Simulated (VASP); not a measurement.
# Be2C (I4/mmm) in VASP: single point with HSE06

Aim: the single point of Be2C with HSE06.

All numbers are computed with VASP 6.6.1; they aren't measurements. Logs are shortened: lines on timing, memory, paths and dates and some standing lists are left out, and cuts for length are marked.

## (1) The cell of the first run

It takes space group I4/mmm (No. 139, tetragonal). Conventional cell: a = 3.040 Å, b = 3.040 Å, c = 4.322 Å, α = 90.00°, β = 90.00°, γ = 90.00°. C (site symmetry 4/mmm) has 8 Be at 1.86 Å within 2.5 Å. Within 2.5 Å of Be (site symmetry -4m2) lie 4 C at 1.86 Å and 6 Be at 2.15 to 2.16 Å.

## (2) Single point, HSE06 (epitaxial xy strain -0.5%)

File POSCAR:

```
Be2C
1.0
    0.0000000000      2.1496832103      2.1608126524
    2.1496832103      0.0000000000      2.1608126524
    2.1496832103      2.1496832103      0.0000000000
C Be
1 2
Direct
    0.0000000000      0.0000000000      0.0000000000
    0.2500000000      0.2500000000      0.2500000000
    0.7500000000      0.7500000000      0.7500000000
```

File INCAR.step1:

```
SYSTEM = Be2C
ALGO = Normal
EDIFF = 1E-5
ENCUT = 520
GGA = PE
GGA_COMPAT = .FALSE.
ISIF = 2
ISMEAR = 0
LASPH = .TRUE.
LREAL = .FALSE.
LWAVE = .TRUE.
NBANDS = 11
NELM = 120
PREC = Accurate
SIGMA = 0.01
```

File INCAR.step2:

```
SYSTEM = Be2C
ALGO = Normal
EDIFF = 1E-6
ENCUT = 520
GGA = PE
GGA_COMPAT = .FALSE.
HFSCREEN = 0.2079
ISIF = 2
ISMEAR = 0
ISTART = 1
LASPH = .TRUE.
LCHARG = .TRUE.
LELF = .TRUE.
LHFCALC = .TRUE.
LREAL = .FALSE.
LVHAR = .TRUE.
LWAVE = .FALSE.
NBANDS = 11
NELM = 120
PREC = Accurate
PRECFOCK = Normal
SIGMA = 0.01
```

File KPOINTS:

```
k-points
0
G
  8 8 8
  0 0 0
```

Potentials or basis: VASP PAW PBE potentials, release 64 (C, Be).

The run is started by

```
> cat potpaw_PBE.64/C/POTCAR potpaw_PBE.64/Be/POTCAR > POTCAR
> cp INCAR.step1 INCAR
> mpirun -np 1 vasp_std > vasp.out
> cp INCAR.step2 INCAR
> mpirun -np 1 vasp_std > vasp.out
```

OUTCAR:

```text
SYSTEM = Be2C
   EDIFF = 1E-6
   ENCUT = 520
   GGA = PE
   HFSCREEN = 0.2079
   ISIF = 2
   ISMEAR = 0
   ISTART = 1
   LASPH = .TRUE.
   LHFCALC = .TRUE.
   LREAL = .FALSE.
   NELM = 120
   PREC = Accurate
   PRECFOCK = Normal

 ion  position               nearest neighbor table
   1  0.000  0.000  0.000-   3 1.86   3 1.86   2 1.86   2 1.86   3 1.86   2 1.86   3 1.86   2 1.86

   2  0.250  0.250  0.250-   1 1.86   1 1.86   1 1.86   1 1.86   3 2.15   3 2.15   3 2.15   3 2.15
                             3 2.16   3 2.16
   3  0.750  0.750  0.750-   1 1.86   1 1.86   1 1.86   1 1.86   2 2.15   2 2.15   2 2.15   2 2.15
                             2 2.16   2 2.16

  LATTYP: Found a body centered tetragonal cell.
 ALAT       =     3.0401111508
 C/A-ratio  =     1.4215352961

  Lattice vectors:

 A1 = (  -2.1496832103,   0.0000000000,   2.1608126524)
 A2 = (   2.1496832103,   0.0000000000,   2.1608126524)
 A3 = (   0.0000000000,   2.1496832103,  -2.1608126524)

Analysis of symmetry for initial positions (statically):
=====================================================================
 Subroutine PRICEL returns:
 Original cell was already a primitive cell.

 Routine SETGRP: Setting up the symmetry group for a
 body centered tetragonal supercell.

 Subroutine GETGRP returns: Found 16 space group operations
 (whereof 16 operations were pure point group operations)
 out of a pool of 16 trial point group operations.

The static configuration has the point symmetry D_4h.

Analysis of symmetry for dynamics (positions and initial velocities):
=====================================================================
 Subroutine PRICEL returns:
 Original cell was already a primitive cell.

 Routine SETGRP: Setting up the symmetry group for a
 body centered tetragonal supercell.

 Subroutine GETGRP returns: Found 16 space group operations
 (whereof 16 operations were pure point group operations)
 out of a pool of 16 trial point group operations.

The dynamic configuration has the point symmetry D_4h.

 Subroutine INISYM returns: Found 16 space group operations
 (whereof 16 operations are pure point group operations),
 and found     1 'primitive' translations

----------------------------------------------------------------------------------------

                                     Primitive cell

  volume of cell :      19.9708

  direct lattice vectors                    reciprocal lattice vectors
     0.000000000  2.149683210  2.160812652    -0.232592411  0.232592411  0.231394424
     2.149683210  0.000000000  2.160812652     0.232592411 -0.232592411  0.231394424
     2.149683210  2.149683210  0.000000000     0.232592411  0.232592411 -0.231394424

  length of vectors
     3.047991014  3.047991014  3.040111151     0.402171405  0.402171405  0.402171405

  position of ions in fractional coordinates (direct lattice)
     0.000000000  0.000000000  0.000000000
     0.250000000  0.250000000  0.250000000
     0.750000000  0.750000000  0.750000000

  ion indices of the primitive-cell ions
   primitive index   ion index
                 1           1
                 2           2
                 3           3

----------------------------------------------------------------------------------------

 KPOINTS: k-points

Automatic generation of k-mesh.
 Grid dimensions read from file:
 generate k-points for:    8    8    8

 Generating k-lattice:

  Cartesian coordinates                     Fractional coordinates (reciprocal lattice)
    -0.029074051  0.029074051  0.028924303     0.125000000  0.000000000  0.000000000
     0.029074051 -0.029074051  0.028924303     0.000000000  0.125000000  0.000000000
     0.029074051  0.029074051 -0.028924303     0.000000000  0.000000000  0.125000000

  Length of vectors
     0.050271426  0.050271426  0.050271426

  Shift w.r.t. Gamma in fractional coordinates (k-lattice)
     0.000000000  0.000000000  0.000000000

 Subroutine IBZKPT returns following result:
 ===========================================

 Found     59 irreducible k-points:

 Following reciprocal coordinates:
            Coordinates               Weight
  0.000000  0.000000  0.000000      1.000000
  0.125000  0.000000  0.000000      8.000000
  0.250000  0.000000  0.000000      8.000000
  0.375000  0.000000  0.000000      8.000000
  0.500000  0.000000  0.000000      4.000000
  0.125000  0.125000  0.000000      2.000000
[... 16 lines left out ...]
  0.250000  0.000000  0.125000     16.000000
  0.375000  0.000000  0.125000     16.000000
 [... further k-points ...]
   k-points           NKPTS =     59   k-points in BZ     NKDIM =    512   number of bands    NBANDS=     11
   number of dos      NEDOS =    301   number of ions     NIONS =      3
   total plane-waves  NPLWV =  13824
   dimension x,y,z NGX =    24 NGY =   24 NGZ =   24
   dimension x,y,z NGXF=    48 NGYF=   48 NGZF=   48
   ions per type =               1   2
   NGX,Y,Z   is equivalent  to a cutoff of  13.09, 13.09, 13.12 a.u.
   NGXF,Y,Z  is equivalent  to a cutoff of  26.18, 26.18, 26.25 a.u.
 SYSTEM =  Be2C
   PREC   = accura    normal or accurate (medium, high low for compatibility)
   ISTART =      1    job   : 0-new  1-cont  2-samecut
   ICHARG =      0    charge: 1-file 2-atom 10-const
   ISPIN  =      1    spin polarized calculation?
   LNONCOLLINEAR =      F non collinear calculations
   LSORBIT =      F    spin-orbit coupling
   LASPH  =      T    aspherical Exc in radial PAW
   ENCUT  =  520.0 eV  38.22 Ry    6.18 a.u.   5.67  5.67  5.65*2*pi/ulx,y,z
   NELM   =    120;   NELMIN=  2; NELMDL=  0     # of ELM steps
   EDIFF  = 0.1E-05   stopping-criterion for ELM
   LREAL  =      F    real-space projection
   EDIFFG = 0.1E-04   stopping-criterion for IOM
   NSW    =      0    number of steps for IOM
   IBRION =     -1    ionic relax: 0-MD 1-quasi-New 2-CG
   NFREE  =      0    steps in history (QN), initial steepest desc. (CG)
   ISIF   =      2    stress and relaxation
   ISYM   =      3    0-nonsym 1-usesym 2-fastsym
   POTIM  = 0.5000    time-step for ionic-motion
   TEBEG  =    0.0;   TEEND  =   0.0 temperature during run
   PSTRESS=    0.0 pullay stress
   NELECT =       8.0000    total number of electrons
   NUPDOWN=      -1.0000    fix difference up-down
   EMIN   =  10.00;   EMAX   =-10.00  energy-range for DOS
   EFERMI =   0.00;   METHOD = LEGACY
   ISMEAR =     0;   SIGMA  =   0.01  broadening in eV -4-tet -1-fermi 0-gaus
   EFERMI_NEDOS =   21; number of points for ismear=-14 and -15
   IALGO  =     38    algorithm
   IMIX   =      1    mixing-type and parameters
     AMIX     =   0.40;   BMIX     =  1.00
     AMIX_MAG =   1.60;   BMIX_MAG =  1.00
  volume/ion in A,a.u.               =       6.66        44.92
  Fermi-wavevector in a.u.,A,eV,Ry     =   1.206812  2.280543 19.815447  1.456394
  Thomas-Fermi vector in A             =   2.342468
   LORBIT       =      0    0 simple, 1 ext, 2 COOP (PROOUT), +10 PAW based schemes
   GGA     = PE    functional components
   LHFCALC =     T    Hartree Fock is set to
   PRECFOCK=normal    Normal, Fast or Accurate (Low or Medium for compatibility)
   ENCUT4O =  -1.0   cutoff for four orbital integrals eV
   NKREDX  =     1    reduce k-point grid by
   NKREDY  =     1    reduce k-point grid by
   NKREDZ  =     1    reduce k-point grid by
   AEXX    =    0.2500 exact exchange contribution
   HFSCREEN=    0.2079 screening length (either q_TF or 0.3 A-1)
   HFSCREENC=   0.2079 screening length for correlation (either q_TF or 0.3 A-1)
   ENCUTFOCK=  -1.0 apply spherical cutoff to Coloumb kernel
   IVDW    =     0    specifies the selected vdW correction
   LEPSILON=     F    determine dielectric tensor
   LRPA    =     F    only Hartree local field effects (RPA)
 non-spin polarized calculation
 Gauss-broadening in eV      SIGMA  =   0.01
  energy-cutoff  :      520.00
  volume of cell :       19.97
 maximum number of plane-waves:       546
  NGX = 18; NGY = 18; NGZ = 18

 number of electron       8.0000000 magnetization

 Free energy of the ion-electron system (eV)
  ---------------------------------------------------
  ext. energy  EPLUGINS =         0.00000000
  ---------------------------------------------------
  free energy    TOTEN  =       -19.07965899 eV

  energy without entropy =      -19.07965899  energy(sigma->0) =      -19.07965899

 E-fermi :   7.5100     XC(G=0):  -9.4416

 val. band max:        7.4251148411   @ k =   0.0000   0.0000   0.0000
 cond. band min:       9.2914172536   @ k =   0.5000   0.0000   0.5000
 fundamental gap:      1.8663024124
 Fermi energy:         7.5100434522

 k-point     1 :       0.0000    0.0000    0.0000
  band No.  band energies     occupation
      1      -9.4196      2.00000
      2       7.3801      2.00000
      3       7.4251      2.00000
      4       7.4251      2.00000
      5      12.5316      0.00000
      6      12.5316      0.00000
      7      12.6108      0.00000
      8      15.5863      0.00000
      9      22.0353      0.00000
     10      22.2494      0.00000
     11      22.2494      0.00000

 k-point     2 :       0.1250    0.0000    0.0000
  band No.  band energies     occupation
      1      -9.1426      2.00000
      2       5.3532      2.00000
      3       6.9139      2.00000
      4       6.9494      2.00000
      5      13.2319      0.00000
      6      13.2689      0.00000
      7      13.7725      0.00000
      8      16.2006      0.00000
      9      20.5897      0.00000
     10      20.7003      0.00000
     11      22.8196      0.00000
[... 295 lines left out ...]
 k-point    24 :       0.3750    0.0000    0.1250
  band No.  band energies     occupation
      1      -7.3169      2.00000
      2       0.1827      2.00000
      3       4.5611      2.00000
      4       5.1787      2.00000
      5      13.2170      0.00000
      6      15.4142      0.00000
      7      16.2093      0.00000
      8      16.9835      0.00000
      9      21.0159      0.00000
     10      23.6630      0.00000
     11      25.9489      0.00000

 [... further k-points ...]

------------------------ aborting loop because EDIFF is reached ----------------------------------------

  FORCE on cell =-STRESS in cart. coord.  units (eV):
  Direction    XX          YY          ZZ          XY          YZ          ZX
  --------------------------------------------------------------------------------------
  -------------------------------------------------------------------------------------
  Total        0.1489335      0.1489335     -0.2359083      0.0000000      0.0000000     -0.0000000
  in kB       11.9483249     11.9483249    -18.9259535      0.0000000      0.0000000     -0.0000000
  external PRESSURE =       1.6568987 kB  Pullay stress =       0.0000000 kB

 VOLUME and BASIS-vectors are now :
 -----------------------------------------------------------------------------
  energy-cutoff  :      520.00
  volume of cell :       19.97
      direct lattice vectors                 reciprocal lattice vectors
     0.000000000  2.149683210  2.160812652    -0.232592411  0.232592411  0.231394424
     2.149683210  0.000000000  2.160812652     0.232592411 -0.232592411  0.231394424
     2.149683210  2.149683210  0.000000000     0.232592411  0.232592411 -0.231394424

 POSITION                                       TOTAL-FORCE (eV/Angst)
 -----------------------------------------------------------------------------------
      0.00000      0.00000      0.00000        -0.000000     -0.000000     -0.000000
      1.07484      1.07484      1.08041         0.000000      0.000000      0.000000
      3.22452      3.22452      3.24122        -0.000000     -0.000000      0.000000
 -----------------------------------------------------------------------------------
    total drift:                               -0.000000     -0.000000      0.000001

  FREE ENERGIE OF THE ION-ELECTRON SYSTEM (eV)
  ---------------------------------------------------
  free  energy   TOTEN  =       -19.0796589910 eV

  energy  without entropy=      -19.0796589910  energy(sigma->0) =      -19.07965899
```

Run time: 2.1 h. Hardware: 1 thread of Intel Xeon 8259CL, shared host; peak memory 0.23 GiB.

What came out:

```
Free energy            : -19.0797 eV
Pressure               : 0.2 GPa
Band gap on the k mesh : 1.87 eV (least direct gap 5.11 eV)
```

Caveat: the cell differs from its parent crystal (epitaxial xy strain -0.5%); the structure was generated, so it needn't be the stable form of Be2C; the PAW data sets were made with another functional, which shifts forces and pressure a little.
